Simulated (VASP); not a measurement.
## ZrO2: single point with PBE

Crystal: ZrO2.

```xyz
3
Lattice="0.0000 2.4429 2.5871 2.4429 0.0000 2.5871 2.4429 2.4429 0.0000" Properties=species:S:1:pos:R:3 pbc="T T T"
Zr    0.0000    0.0000    0.0000
O     1.2215    1.2215    1.2935
O     3.6644    3.6644    3.8806
```

This cell differs from its parent crystal: epitaxial xy strain -4.0%.

```
Program                : VASP 6.6.1
Task                   : single point
Functional             : PBE
Potentials or basis    : VASP PAW PBE potentials, release 64 (Zr_sv, O)
Cutoff                 : 600 eV
k mesh                 : 8 × 8 × 8
Occupations            : fermi-dirac, width 0.02 eV
Spin                   : no spin polarisation
Dipole correction      : no
Further INCAR settings : ALGO = Normal; EDIFF = 1e-06; NBANDS = 19
```

- Pressure: 22.9 GPa
- Band gap on the k mesh: 2.89 eV (least direct gap 3.42 eV)

Stress tensor (GPa, compression positive):
```
31.97  0.00  0.00
 0.00 31.97  0.00
 0.00  0.00  4.62
```

Levels at points of the mesh, in eV from the valence-band top:
| k point | band 8 | band 9 | band 10 | band 11 | band 12 | band 13 | band 14 | band 15 | band 16 | band 17 |
| --- | --- | --- | --- | --- | --- | --- | --- | --- | --- | --- |
| (0.00, 0.00, 0.00) | -5.87 | -5.81 | -1.28 | -0.54 | -0.54 | 2.89 | 3.56 | 6.90 | 9.83 | 9.88 |
| (0.50, 0.00, 0.00) | -4.62 | -2.90 | -2.77 | -1.92 | -1.92 | 3.87 | 4.13 | 6.37 | 8.89 | 8.90 |
| (0.50, 0.50, 0.00) | -3.50 | -3.50 | -1.65 | -1.65 | -0.65 | 3.67 | 4.84 | 5.58 | 7.35 | 7.35 |
| (0.50, 0.00, 0.50) | -3.70 | -3.30 | -2.45 | -1.39 | 0.00 | 3.60 | 5.02 | 6.44 | 7.49 | 7.95 |

Run time: 26 s on 1 thread of AMD EPYC 9R45 96-Core Processor (Zen 5), on a shared host, peak memory 0.15 GiB.

Caveat: the cell differs from its parent crystal (epitaxial xy strain -4.0%); the cell stands under pressure. A k mesh can miss the band edges.
